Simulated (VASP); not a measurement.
# InSb (CsCl type) (Pm-3m) in VASP: a series of runs

InSb (CsCl type) is run at these levels: PBE; tasks: single point, relaxation of cell and atoms.

Everything below comes from runs of VASP 6.6.1. Logs are shortened: lines on timing, memory, paths and dates and some standing lists are left out, and cuts for length are marked.

### 1 The cell of the first run

The structure is cubic, space group Pm-3m (No. 221). Conventional cell: a = 3.618 Å, b = 3.618 Å, c = 3.618 Å, α = 90.00°, β = 90.00°, γ = 90.00°. Within 4.1 Å of In (site symmetry m-3m) lie 8 Sb at 3.13 Å and 6 In at 3.62 Å. Sb (site symmetry m-3m) has 8 In at 3.13 Å and 6 Sb at 3.62 Å within 4.1 Å.

### 2 Single point, PBE

File INCAR:

```
PREC = Accurate ; ENCUT = 520
EDIFF = 1E-6 ; ISMEAR = -1
SIGMA = 0.1 ; LREAL = F
LASPH = T ; NELM = 80
ALGO = Normal ; ISIF = 2
LWAVE = F ; LCHARG = T
GGA = PE ; LELF = T
LVHAR = T ; NBANDS = 16
```

File KPOINTS:

```
regular mesh
0
Gamma
  12 12 12
```

File POSCAR:

```
InSb
1.0
    3.6177032985      0.0000000000      0.0000000000
    0.0000000000      3.6177032985      0.0000000000
    0.0000000000      0.0000000000      3.6177032985
In Sb
1 1
Direct
    0.0000000000      0.0000000000      0.0000000000
    0.5000000000      0.5000000000      0.5000000000
```

Potentials or basis: VASP PAW PBE potentials, release 64 (In_d, Sb).

The run is started by

```console
$ cat potpaw_PBE.64/In_d/POTCAR potpaw_PBE.64/Sb/POTCAR > POTCAR
$ mpirun -np 1 vasp_std > vasp.out
```

OUTCAR:

```text
PREC = Accurate
   ENCUT = 520
   EDIFF = 1E-6
   ISMEAR = -1
   LREAL = F
   LASPH = T
   NELM = 80
   ISIF = 2
   GGA = PE

 ion  position               nearest neighbor table
   1  0.000  0.000  0.000-   2 3.13   2 3.13   2 3.13   2 3.13   2 3.13   2 3.13   2 3.13   2 3.13

   2  0.500  0.500  0.500-   1 3.13   1 3.13   1 3.13   1 3.13   1 3.13   1 3.13   1 3.13   1 3.13

  LATTYP: Found a simple cubic cell.
 ALAT       =     3.6177032985

  Lattice vectors:

 A1 = (   3.6177032985,   0.0000000000,   0.0000000000)
 A2 = (   0.0000000000,   3.6177032985,   0.0000000000)
 A3 = (   0.0000000000,   0.0000000000,   3.6177032985)

Analysis of symmetry for initial positions (statically):
=====================================================================
 Subroutine PRICEL returns:
 Original cell was already a primitive cell.

 Routine SETGRP: Setting up the symmetry group for a
 simple cubic supercell.

 Subroutine GETGRP returns: Found 48 space group operations
 (whereof 48 operations were pure point group operations)
 out of a pool of 48 trial point group operations.

The static configuration has the point symmetry O_h .

Analysis of symmetry for dynamics (positions and initial velocities):
=====================================================================
 Subroutine PRICEL returns:
 Original cell was already a primitive cell.

 Routine SETGRP: Setting up the symmetry group for a
 simple cubic supercell.

 Subroutine GETGRP returns: Found 48 space group operations
 (whereof 48 operations were pure point group operations)
 out of a pool of 48 trial point group operations.

The dynamic configuration has the point symmetry O_h .

 Subroutine INISYM returns: Found 48 space group operations
 (whereof 48 operations are pure point group operations),
 and found     1 'primitive' translations

----------------------------------------------------------------------------------------

                                     Primitive cell

  volume of cell :      47.3477

  direct lattice vectors                    reciprocal lattice vectors
     3.617703298  0.000000000  0.000000000     0.276418467  0.000000000  0.000000000
     0.000000000  3.617703298  0.000000000     0.000000000  0.276418467  0.000000000
     0.000000000  0.000000000  3.617703298     0.000000000  0.000000000  0.276418467

  length of vectors
     3.617703298  3.617703298  3.617703298     0.276418467  0.276418467  0.276418467

  position of ions in fractional coordinates (direct lattice)
     0.000000000  0.000000000  0.000000000
     0.500000000  0.500000000  0.500000000

  ion indices of the primitive-cell ions
   primitive index   ion index
                 1           1
                 2           2

----------------------------------------------------------------------------------------

 KPOINTS: regular mesh

Automatic generation of k-mesh.
 Grid dimensions read from file:
 generate k-points for:   12   12   12

 Generating k-lattice:

  Cartesian coordinates                     Fractional coordinates (reciprocal lattice)
     0.023034872  0.000000000  0.000000000     0.083333333  0.000000000  0.000000000
     0.000000000  0.023034872  0.000000000     0.000000000  0.083333333  0.000000000
     0.000000000  0.000000000  0.023034872     0.000000000  0.000000000  0.083333333

  Length of vectors
     0.023034872  0.023034872  0.023034872

  Shift w.r.t. Gamma in fractional coordinates (k-lattice)
     0.000000000  0.000000000  0.000000000

 Subroutine IBZKPT returns following result:
 ===========================================

 Found     84 irreducible k-points:

 Following reciprocal coordinates:
            Coordinates               Weight
  0.000000  0.000000  0.000000      1.000000
  0.083333  0.000000  0.000000      6.000000
  0.166667  0.000000  0.000000      6.000000
  0.250000  0.000000  0.000000      6.000000
  0.333333  0.000000  0.000000      6.000000
  0.416667  0.000000  0.000000      6.000000
[... 16 lines left out ...]
  0.333333  0.333333  0.000000     12.000000
  0.416667  0.333333  0.000000     24.000000
 [... further k-points ...]
   k-points           NKPTS =     84   k-points in BZ     NKDIM =     84   number of bands    NBANDS=     16
   number of dos      NEDOS =    301   number of ions     NIONS =      2
   total plane-waves  NPLWV =  21952
   dimension x,y,z NGX =    28 NGY =   28 NGZ =   28
   dimension x,y,z NGXF=    56 NGYF=   56 NGZF=   56
   ions per type =               1   1
   NGX,Y,Z   is equivalent  to a cutoff of  12.87, 12.87, 12.87 a.u.
   NGXF,Y,Z  is equivalent  to a cutoff of  25.73, 25.73, 25.73 a.u.
 SYSTEM =  unknown system
   PREC   = accura    normal or accurate (medium, high low for compatibility)
   ISTART =      0    job   : 0-new  1-cont  2-samecut
   ICHARG =      2    charge: 1-file 2-atom 10-const
   ISPIN  =      1    spin polarized calculation?
   LNONCOLLINEAR =      F non collinear calculations
   LSORBIT =      F    spin-orbit coupling
   LASPH  =      T    aspherical Exc in radial PAW
   ENCUT  =  520.0 eV  38.22 Ry    6.18 a.u.   6.73  6.73  6.73*2*pi/ulx,y,z
   NELM   =     80;   NELMIN=  2; NELMDL= -5     # of ELM steps
   EDIFF  = 0.1E-05   stopping-criterion for ELM
   LREAL  =      F    real-space projection
   EDIFFG = 0.1E-04   stopping-criterion for IOM
   NSW    =      0    number of steps for IOM
   IBRION =     -1    ionic relax: 0-MD 1-quasi-New 2-CG
   NFREE  =      0    steps in history (QN), initial steepest desc. (CG)
   ISIF   =      2    stress and relaxation
   ISYM   =      2    0-nonsym 1-usesym 2-fastsym
   POTIM  = 0.5000    time-step for ionic-motion
   TEBEG  =    0.0;   TEEND  =   0.0 temperature during run
   PSTRESS=    0.0 pullay stress
   NELECT =      18.0000    total number of electrons
   NUPDOWN=      -1.0000    fix difference up-down
   EMIN   =  10.00;   EMAX   =-10.00  energy-range for DOS
   EFERMI =   0.00;   METHOD = LEGACY
   ISMEAR =    -1;   SIGMA  =   0.10  broadening in eV -4-tet -1-fermi 0-gaus
   EFERMI_NEDOS =   21; number of points for ismear=-14 and -15
   IALGO  =     38    algorithm
   IMIX   =      4    mixing-type and parameters
     AMIX     =   0.40;   BMIX     =  1.00
     AMIX_MAG =   1.60;   BMIX_MAG =  1.00
  volume/ion in A,a.u.               =      23.67       159.76
  Fermi-wavevector in a.u.,A,eV,Ry     =   1.185949  2.241119 19.136258  1.406475
  Thomas-Fermi vector in A             =   2.322132
   LORBIT       =      0    0 simple, 1 ext, 2 COOP (PROOUT), +10 PAW based schemes
   GGA     = PE    functional components
   LHFCALC =     F    Hartree Fock is set to
   AEXX    =    0.0000 exact exchange contribution
   IVDW    =     0    specifies the selected vdW correction
   LEPSILON=     F    determine dielectric tensor
   LRPA    =     F    only Hartree local field effects (RPA)
 non-spin polarized calculation
  energy-cutoff  :      520.00
  volume of cell :       47.35
 maximum number of plane-waves:      1328
 NGX is ok and might be reduce to    28

 number of electron      17.9999986 magnetization

 Free energy of the ion-electron system (eV)
  ---------------------------------------------------
  ext. energy  EPLUGINS =         0.00000000
  ---------------------------------------------------
  free energy    TOTEN  =        -6.30936220 eV

  energy without entropy =       -6.27501260  energy(sigma->0) =       -6.29218740

 E-fermi :   9.3662     XC(G=0): -10.7715

 val. band max:        9.3658873174   @ k =   0.3333   0.1667   0.0833
 cond. band min:       9.3808717010   @ k =   0.3333   0.0833   0.0833
 fundamental gap:      0.0149843835
 Fermi energy:         9.3661572616

 k-point     1 :       0.0000    0.0000    0.0000
  band No.  band energies     occupation
      1      -5.2925      2.00000
      2      -5.2925      2.00000
      3      -5.1208      2.00000
      4      -5.1208      2.00000
      5      -5.1208      2.00000
      6      -3.0312      2.00000
[... 8 lines left out ...]
     15      19.0628      0.00000
     16      22.0477      0.00000

 k-point     2 :       0.0833    0.0000    0.0000
  band No.  band energies     occupation
      1      -5.2916      2.00000
      2      -5.2823      2.00000
      3      -5.1260      2.00000
      4      -5.1260      2.00000
      5      -5.1206      2.00000
      6      -2.9532      2.00000
[... 8 lines left out ...]
     15      18.5745      0.00000
     16      21.2413      0.00000

 k-point     3 :       0.1667    0.0000    0.0000
  band No.  band energies     occupation
      1      -5.2893      2.00000
      2      -5.2547      2.00000
      3      -5.1403      2.00000
      4      -5.1403      2.00000
      5      -5.1200      2.00000
      6      -2.7209      2.00000
[... 8 lines left out ...]
     15      17.4492      0.00000
     16      19.9914      0.00000

 k-point     4 :       0.2500    0.0000    0.0000
  band No.  band energies     occupation
      1      -5.2862      2.00000
      2      -5.2177      2.00000
      3      -5.1596      2.00000
      4      -5.1596      2.00000
      5      -5.1192      2.00000
      6      -2.3425      2.00000
[... 8 lines left out ...]
     15      17.6267      0.00000
     16      18.8111      0.00000
[... 324 lines left out ...]
 k-point    22 :       0.5000    0.2500    0.0000
  band No.  band energies     occupation
      1      -5.2976      2.00000
      2      -5.2317      2.00000
      3      -5.1860      2.00000
      4      -5.1460      2.00000
      5      -5.0943      2.00000
      6      -0.2882      2.00000
[... 8 lines left out ...]
     15      19.7246      0.00000
     16      20.6344      0.00000

 k-point    23 :       0.3333    0.3333    0.0000
  band No.  band energies     occupation
      1      -5.3057      2.00000
      2      -5.2253      2.00000
      3      -5.1687      2.00000
      4      -5.1609      2.00000
      5      -5.0979      2.00000
      6      -0.5945      2.00000
[... 8 lines left out ...]
     15      18.5846      0.00000
     16      20.3956      0.00000

 k-point    24 :       0.4167    0.3333    0.0000
  band No.  band energies     occupation
      1      -5.3331      2.00000
      2      -5.2183      2.00000
      3      -5.1764      2.00000
      4      -5.1611      2.00000
      5      -5.0709      2.00000
      6      -0.0610      2.00000
[... 8 lines left out ...]
     15      18.6283      0.00000
     16      20.0641      0.00000

 [... further k-points ...]
[... 5 lines left out ...]
  --------------------------------------------------------------------------------------
  -------------------------------------------------------------------------------------
  Total        2.9347793      2.9347793      2.9347793     -0.0000000      0.0000000     -0.0000000
  in kB       99.3086764     99.3086764     99.3086764     -0.0000000      0.0000000     -0.0000000
  external PRESSURE =      99.3086764 kB  Pullay stress =       0.0000000 kB

 VOLUME and BASIS-vectors are now :
 -----------------------------------------------------------------------------
  energy-cutoff  :      520.00
  volume of cell :       47.35
      direct lattice vectors                 reciprocal lattice vectors
     3.617703298  0.000000000  0.000000000     0.276418467  0.000000000  0.000000000
     0.000000000  3.617703298  0.000000000     0.000000000  0.276418467  0.000000000
     0.000000000  0.000000000  3.617703298     0.000000000  0.000000000  0.276418467

 POSITION                                       TOTAL-FORCE (eV/Angst)
 -----------------------------------------------------------------------------------
      0.00000      0.00000      0.00000         0.000000      0.000000      0.000000
      1.80885      1.80885      1.80885         0.000000      0.000000      0.000000
 -----------------------------------------------------------------------------------
    total drift:                               -0.000000     -0.000000     -0.000000

  FREE ENERGIE OF THE ION-ELECTRON SYSTEM (eV)
  ---------------------------------------------------
  free  energy   TOTEN  =        -6.3093622044 eV

  energy  without entropy=       -6.2750126033  energy(sigma->0) =       -6.29218740
```

It took 17 s on 1 thread of Intel Xeon 6975P-C (Granite Rapids), shared host; peak memory 0.21 GiB.

What came out:

- Free energy: -6.3094 eV
- Pressure: 9.9 GPa
- Band gap on the k mesh: zero (bands 9 and 10 overlap by 3.75 eV)

Levels at points of the mesh, in eV from the Fermi level:
| k point | band 6 | band 7 | band 8 | band 9 | band 10 | band 11 | band 12 | band 13 |
| --- | --- | --- | --- | --- | --- | --- | --- | --- |
| (0.00, 0.00, 0.00) | -12.40 | -1.30 | -0.78 | -0.78 | -0.78 | 4.06 | 4.06 | 9.70 |
| (0.50, 0.00, 0.00) | -10.40 | -7.85 | 1.54 | 1.54 | 2.85 | 3.34 | 4.11 | 4.11 |
| (0.50, 0.50, 0.00) | -8.43 | -5.11 | -5.11 | -4.42 | 2.32 | 6.20 | 6.20 | 6.22 |
| (0.50, 0.50, 0.50) | -7.50 | -2.42 | -2.42 | -2.42 | -2.12 | -0.75 | -0.75 | -0.75 |

Caveat: the cell stands under pressure; spin-orbit coupling is left out, which moves the levels of the heavy elements.

### 3 Relaxation of cell and atoms, PBE, target pressure 10 GPa, at which the enthalpy is minimised

File INCAR:

```
SYSTEM = InSb
PREC = Accurate ; ENCUT = 600
EDIFF = 1E-6 ; ISMEAR = -1
SIGMA = 0.1 ; LREAL = .False.
LASPH = .True. ; NELM = 100
ALGO = Normal ; ISIF = 3
LWAVE = .False. ; LCHARG = .False.
GGA = PE ; IBRION = 2
NSW = 32 ; EDIFFG = -0.005
PSTRESS = 100.0
```

File KPOINTS:

```
Automatic mesh
0
Gamma
  12 12 12
  0 0 0
```

POSCAR is that of step 2.

Potentials or basis: VASP PAW PBE potentials, release 64 (In_d, Sb).

The run is started by

```console
$ cat potpaw_PBE.64/In_d/POTCAR potpaw_PBE.64/Sb/POTCAR > POTCAR
$ mpirun -np 1 vasp_std > vasp.out
```

Run time: 33 s. Hardware: 1 thread of Intel Xeon 6975P-C (Granite Rapids), shared host; peak memory 0.22 GiB.

It converged, with:

* Free energy: -6.3083 eV
* Relaxed volume: 23.66 Å³/atom
* Relaxed cell: a = 3.617 Å, b = 3.617 Å, c = 3.617 Å, α = 90.00°, β = 90.00°, γ = 90.00°
* Space group after relaxing (to 0.1 Å): Pm-3m (No. 221)
* Energy change on relaxing (the run minimises the enthalpy): +0.6 meV/atom
* Ionic steps: 3
* Pressure after relaxing: 10.0 GPa

The path:
| step | energy change (eV) | largest force (eV/Å) | pressure (GPa) | volume (Å³) |
| --- | --- | --- | --- | --- |
| 1 | 0.0000 | 0.0000 | 9.96 | 47.35 |
| 2 | 0.0027 | 0.0000 | 10.06 | 47.30 |
| 3 | 0.0012 | 0.0000 | 10.02 | 47.33 |

Final structure:
```yaml
crystal:
  lattice:
    - [3.61722, 0.00000, 0.00000]
    - [0.00000, 3.61722, 0.00000]
    - [0.00000, 0.00000, 3.61722]
  atoms:
    - { symbol: In, position: [0.00000, 0.00000, 0.00000] }
    - { symbol: Sb, position: [0.50000, 0.50000, 0.50000] }
```

Levels at points of the mesh, in eV from the Fermi level:
```csv
k point,band 6,band 7,band 8,band 9,band 10,band 11,band 12,band 13
"(0.00, 0.00, 0.00)",-12.40,-1.29,-0.78,-0.78,-0.78,4.06,4.06,9.70
"(0.50, 0.00, 0.00)",-10.40,-7.86,1.54,1.54,2.85,3.34,4.11,4.11
"(0.50, 0.50, 0.00)",-8.43,-5.11,-5.11,-4.42,2.32,6.20,6.20,6.22
"(0.50, 0.50, 0.50)",-7.50,-2.42,-2.42,-2.42,-2.12,-0.75,-0.75,-0.75
```

Caveat: the cell is relaxed towards a set pressure, so the run minimises the enthalpy, not the energy; the highest band is partly filled, so the run has too few bands; spin-orbit coupling is left out, which moves the levels of the heavy elements.
